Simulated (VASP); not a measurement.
# Be2H3O (P-4m2) in VASP: notebook, part 2 of 2

VASP 6.6.1. The steps go on from the part before.

### Step 3. Single point, PBE

This run uses another cell than the first one, of 6.28 Å³/atom.

Input file INCAR:

```
ALGO = Normal ; EDIFF = 1E-6
ENCUT = 600 ; GGA = PE
GGA_COMPAT = False ; ISIF = 2
ISMEAR = 0 ; LASPH = True
LCHARG = True ; LELF = True
LREAL = False ; LVHAR = True
LWAVE = False ; NBANDS = 16
NELM = 120 ; PREC = Accurate
SIGMA = 0.2
```

Input file KPOINTS:

```
k-points
0
Gamma
  5 5 4
```

Input file POSCAR:

```
Be2H3O
1.0
    2.9779091366      0.0000000000      0.0000000000
    0.0000000000      2.9779091366      0.0000000000
    0.0000000000      0.0000000000      4.2510375173
Be H O
2 3 1
Direct
    0.0000000000      0.5000000000      0.3303090523
    0.5000000000      0.0000000000      0.6696909477
    0.5000000000      0.5000000000      0.0000000000
    0.0000000000      0.0000000000      0.0000000000
    0.5000000000      0.5000000000      0.5000000000
    0.0000000000      0.0000000000      0.5000000000
```

Potentials or basis: VASP PAW PBE potentials, release 64 (Be, H, O).

Command:

```sh
$ cat potpaw_PBE.64/Be/POTCAR potpaw_PBE.64/H/POTCAR potpaw_PBE.64/O/POTCAR > POTCAR
$ mpirun -np 1 vasp_std > vasp.out
```

OUTCAR:

```text
EDIFF = 1E-6
   ENCUT = 600
   GGA = PE
   ISIF = 2
   ISMEAR = 0
   LASPH = True
   LREAL = False
   NELM = 120
   PREC = Accurate

 ion  position               nearest neighbor table
   1  0.000  0.500  0.330-   6 1.65   6 1.65
   2  0.500  0.000  0.670-   6 1.65   6 1.65
   3  0.500  0.500  0.000-
   4  0.000  0.000  0.000-
   5  0.500  0.500  0.500-
   6  0.000  0.000  0.500-   1 1.65   2 1.65   1 1.65   2 1.65

  LATTYP: Found a simple tetragonal cell.
 ALAT       =     2.9779091366
 C/A-ratio  =     1.4275242535

  Lattice vectors:

 A1 = (   2.9779091366,   0.0000000000,   0.0000000000)
 A2 = (   0.0000000000,   2.9779091366,   0.0000000000)
 A3 = (   0.0000000000,   0.0000000000,   4.2510375173)

Analysis of symmetry for initial positions (statically):
=====================================================================
 Subroutine PRICEL returns:
 Original cell was already a primitive cell.

 Routine SETGRP: Setting up the symmetry group for a
 simple tetragonal supercell.

 Subroutine GETGRP returns: Found  8 space group operations
 (whereof  8 operations were pure point group operations)
 out of a pool of 16 trial point group operations.

The static configuration has the point symmetry D_2d.

Analysis of symmetry for dynamics (positions and initial velocities):
=====================================================================
 Subroutine PRICEL returns:
 Original cell was already a primitive cell.

 Routine SETGRP: Setting up the symmetry group for a
 simple tetragonal supercell.

 Subroutine GETGRP returns: Found  8 space group operations
 (whereof  8 operations were pure point group operations)
 out of a pool of 16 trial point group operations.

The dynamic configuration has the point symmetry D_2d.

 Subroutine INISYM returns: Found  8 space group operations
 (whereof  8 operations are pure point group operations),
 and found     1 'primitive' translations

----------------------------------------------------------------------------------------

                                     Primitive cell

  volume of cell :      37.6980

  direct lattice vectors                    reciprocal lattice vectors
     2.977909137  0.000000000  0.000000000     0.335806082  0.000000000  0.000000000
     0.000000000  2.977909137  0.000000000     0.000000000  0.335806082  0.000000000
     0.000000000  0.000000000  4.251037517     0.000000000  0.000000000  0.235236691

  length of vectors
     2.977909137  2.977909137  4.251037517     0.335806082  0.335806082  0.235236691

  position of ions in fractional coordinates (direct lattice)
     0.000000000  0.500000000  0.330309052
     0.500000000  0.000000000  0.669690948
     0.500000000  0.500000000  0.000000000
     0.000000000  0.000000000  0.000000000
     0.500000000  0.500000000  0.500000000
     0.000000000  0.000000000  0.500000000

  ion indices of the primitive-cell ions
   primitive index   ion index
                 1           1
                 2           2
                 3           3
[... 27 lines left out ...]

 Found     18 irreducible k-points:

 Following reciprocal coordinates:
            Coordinates               Weight
  0.000000  0.000000  0.000000      1.000000
  0.200000  0.000000  0.000000      4.000000
  0.400000  0.000000  0.000000      4.000000
  0.200000  0.200000  0.000000      4.000000
  0.400000  0.200000  0.000000      8.000000
  0.400000  0.400000  0.000000      4.000000
[... 10 lines left out ...]
  0.400000  0.200000  0.500000      8.000000
  0.400000  0.400000  0.500000      4.000000
   k-points           NKPTS =     18   k-points in BZ     NKDIM =     18   number of bands    NBANDS=     16
   number of dos      NEDOS =    301   number of ions     NIONS =      6
   total plane-waves  NPLWV =  20736
   dimension x,y,z NGX =    24 NGY =   24 NGZ =   36
   dimension x,y,z NGXF=    48 NGYF=   48 NGZF=   72
   ions per type =               2   3   1
   NGX,Y,Z   is equivalent  to a cutoff of  13.40, 13.40, 14.08 a.u.
   NGXF,Y,Z  is equivalent  to a cutoff of  26.80, 26.80, 28.16 a.u.
 SYSTEM =  unknown system
   PREC   = accura    normal or accurate (medium, high low for compatibility)
   ISTART =      0    job   : 0-new  1-cont  2-samecut
   ICHARG =      2    charge: 1-file 2-atom 10-const
   ISPIN  =      1    spin polarized calculation?
   LNONCOLLINEAR =      F non collinear calculations
   LSORBIT =      F    spin-orbit coupling
   LASPH  =      T    aspherical Exc in radial PAW
   ENCUT  =  600.0 eV  44.10 Ry    6.64 a.u.   5.95  5.95  8.49*2*pi/ulx,y,z
   NELM   =    120;   NELMIN=  2; NELMDL= -5     # of ELM steps
   EDIFF  = 0.1E-05   stopping-criterion for ELM
   LREAL  =      F    real-space projection
   EDIFFG = 0.1E-04   stopping-criterion for IOM
   NSW    =      0    number of steps for IOM
   IBRION =     -1    ionic relax: 0-MD 1-quasi-New 2-CG
   NFREE  =      0    steps in history (QN), initial steepest desc. (CG)
   ISIF   =      2    stress and relaxation
   ISYM   =      2    0-nonsym 1-usesym 2-fastsym
   POTIM  = 0.5000    time-step for ionic-motion
   TEBEG  =    0.0;   TEEND  =   0.0 temperature during run
   PSTRESS=    0.0 pullay stress
   NELECT =      13.0000    total number of electrons
   NUPDOWN=      -1.0000    fix difference up-down
   EMIN   =  10.00;   EMAX   =-10.00  energy-range for DOS
   EFERMI =   0.00;   METHOD = LEGACY
   ISMEAR =     0;   SIGMA  =   0.20  broadening in eV -4-tet -1-fermi 0-gaus
   EFERMI_NEDOS =   21; number of points for ismear=-14 and -15
   IALGO  =     38    algorithm
   IMIX   =      4    mixing-type and parameters
     AMIX     =   0.40;   BMIX     =  1.00
     AMIX_MAG =   1.60;   BMIX_MAG =  1.00
  volume/ion in A,a.u.               =       6.28        42.40
  Fermi-wavevector in a.u.,A,eV,Ry     =   1.148021  2.169446 17.931843  1.317953
  Thomas-Fermi vector in A             =   2.284699
   LORBIT       =      0    0 simple, 1 ext, 2 COOP (PROOUT), +10 PAW based schemes
   GGA     = PE    functional components
   LHFCALC =     F    Hartree Fock is set to
   AEXX    =    0.0000 exact exchange contribution
   IVDW    =     0    specifies the selected vdW correction
   LEPSILON=     F    determine dielectric tensor
   LRPA    =     F    only Hartree local field effects (RPA)
 non-spin polarized calculation
 Gauss-broadening in eV      SIGMA  =   0.20
  energy-cutoff  :      600.00
  volume of cell :       37.70
 maximum number of plane-waves:      1274
 NGX is ok and might be reduce to    24

 number of electron      12.9999998 magnetization

 Free energy of the ion-electron system (eV)
  ---------------------------------------------------
  ext. energy  EPLUGINS =         0.00000000
  ---------------------------------------------------
  free energy    TOTEN  =       -23.95734887 eV

  energy without entropy =      -23.93671721  energy(sigma->0) =      -23.94703304

 E-fermi :   3.3023     XC(G=0): -10.0426

 val. band max:        3.2564263574   @ k =   0.4000   0.4000   0.0000
 cond. band min:       3.7037298307   @ k =   0.4000   0.0000   0.0000
 fundamental gap:      0.4473034733
 Fermi energy:         3.3023117463

 k-point     1 :       0.0000    0.0000    0.0000
  band No.  band energies     occupation
      1     -16.8839      2.00000
      2      -4.4081      2.00000
      3      -2.2605      2.00000
      4      -2.2394      2.00000
      5      -2.2394      2.00000
      6      -0.1853      2.00000
[... 319 lines left out ...]
      3      -3.4334      2.00000
      4      -2.9248      2.00000
      5      -0.8426      2.00000
      6       0.2937      2.00000
[... 8 lines left out ...]
     15      18.3627      0.00000
     16      19.9392      0.00000

------------------------ aborting loop because EDIFF is reached ----------------------------------------

  FORCE on cell =-STRESS in cart. coord.  units (eV):
  Direction    XX          YY          ZZ          XY          YZ          ZX
  --------------------------------------------------------------------------------------
  -------------------------------------------------------------------------------------
  Total       -0.0088107     -0.0088107     -0.0365398      0.0000000      0.0000000     -0.0000000
  in kB       -0.3744573     -0.3744573     -1.5529535      0.0000000      0.0000000     -0.0000000
  external PRESSURE =      -0.7672894 kB  Pullay stress =       0.0000000 kB

 VOLUME and BASIS-vectors are now :
 -----------------------------------------------------------------------------
  energy-cutoff  :      600.00
  volume of cell :       37.70
      direct lattice vectors                 reciprocal lattice vectors
     2.977909137  0.000000000  0.000000000     0.335806082  0.000000000  0.000000000
     0.000000000  2.977909137  0.000000000     0.000000000  0.335806082  0.000000000
     0.000000000  0.000000000  4.251037517     0.000000000  0.000000000  0.235236691

 POSITION                                       TOTAL-FORCE (eV/Angst)
 -----------------------------------------------------------------------------------
      0.00000      1.48895      1.40416         0.000000     -0.000000     -0.024886
      1.48895      0.00000      2.84688        -0.000000     -0.000000      0.024886
      1.48895      1.48895      0.00000         0.000000      0.000000      0.000000
      0.00000      0.00000      0.00000         0.000000     -0.000000      0.000000
      1.48895      1.48895      2.12552         0.000000      0.000000      0.000000
      0.00000      0.00000      2.12552         0.000000     -0.000000      0.000000
 -----------------------------------------------------------------------------------
    total drift:                               -0.000000     -0.000000      0.000000

  FREE ENERGIE OF THE ION-ELECTRON SYSTEM (eV)
  ---------------------------------------------------
  free  energy   TOTEN  =       -23.9573488662 eV

  energy  without entropy=      -23.9367172088  energy(sigma->0) =      -23.94703304
```

It took 18 s on 1 thread of Intel Xeon 8481C, shared host; peak memory 0.15 GiB.

What came out:

| Quantity | Value |
| --- | --- |
| Free energy | -23.9573 eV |
| Pressure | -0.1 GPa |
| Largest force | 0.025 eV/Å |
| Band gap on the k mesh | zero (an odd number of electrons rules out a gap without spin polarisation) |

Forces in eV/Å, atoms in the order of the input:
```
Be   0.000  0.000 -0.025
Be   0.000  0.000  0.025
H    0.000  0.000  0.000
H    0.000  0.000  0.000
H    0.000  0.000  0.000
O    0.000  0.000  0.000
```

Stress tensor (GPa, compression positive):
```
-0.04  0.00  0.00
 0.00 -0.04  0.00
 0.00  0.00 -0.16
```

Levels at points of the mesh, in eV from the Fermi level:
```
           k point  band 3  band 4  band 5  band 6  band 7  band 8  band 9  band 10
(0.00, 0.00, 0.00)   -5.56   -5.54   -5.54   -3.49    3.39    4.28    8.33     8.33
(0.00, 0.00, 0.50)   -5.50   -5.50   -4.44   -2.71    3.15    4.71    7.66     7.66
```

Caveat: the k points lie up to 0.42 Å⁻¹ apart, too coarse for converged energies and pressures of a metal; an odd number of electrons without spin polarisation forces a metal; a magnetic or distorted state may lie lower.

The gap in the log of VASP goes by the Fermi energy; the results here count the filled bands.